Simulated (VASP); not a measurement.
Write the native input for VASP 6.6.1 that does the following.

- Task: single point
- Functional: PBE
- Potentials or basis: VASP PAW PBE potentials, release 64 (Hf_pv, Ta_pv, F)
- Cutoff: 520 eV
- k mesh: 6 × 6 × 6
- Occupations: gaussian, width 0.1 eV
- Spin: no spin polarisation
- Dipole correction: no
- Further INCAR settings: ALGO = Normal; EDIFF = 1e-06; NBANDS = 38

The structure of Hf3Ta2F lies in POSCAR:

```
Hf3Ta2F
1.0
    2.6867844800      1.5512157400      4.1109169500
   -2.6867844800      1.5512157400      4.1109169500
    0.0000000000     -3.1024314800      4.1109169500
Hf Ta F
3 2 1
Direct
    0.0000000000      0.5000000000      0.0000000000
    0.5000000000      0.0000000000      0.0000000000
    0.0000000000      0.0000000000      0.5000000000
    0.6272294500      0.6272294500      0.6272294500
    0.3727705500      0.3727705500      0.3727705500
    0.0000000000      0.0000000000      0.0000000000
```

The cell was generated, and may not be a known phase.

The input as run:

INCAR

```
SYSTEM = Hf3Ta2F
PREC = Accurate ; ENCUT = 520
EDIFF = 1E-6 ; ISMEAR = 0
SIGMA = 0.1 ; LREAL = .False.
LASPH = .True. ; NELM = 100
ALGO = Normal ; ISIF = 2
LWAVE = .False. ; LCHARG = .False.
GGA = PE ; NBANDS = 38
```

KPOINTS

```
regular mesh
0
Gamma
  6 6 6
  0 0 0
```

Potentials or basis: VASP PAW PBE potentials, release 64 (Hf_pv, Ta_pv, F).

Run with:

```console
$ cat potpaw_PBE.64/Hf_pv/POTCAR potpaw_PBE.64/Ta_pv/POTCAR potpaw_PBE.64/F/POTCAR > POTCAR
$ mpirun -np 1 vasp_std > vasp.out
```

It gave:

The pressure is 15.1 GPa, the largest force is 0.887 eV/Å and the band gap on the k mesh is zero (an odd number of electrons rules out a gap without spin polarisation).

Caveat: the stress differs along the axes, from 2 to 22 GPa; spin-orbit coupling is left out, which moves the levels of the heavy elements.

It took 110 s on 1 thread of Intel(R) Xeon(R) Platinum 8259CL CPU @ 2.50GHz (Skylake/Cascade Lake), with other jobs on the host, peak memory 0.3 GiB.
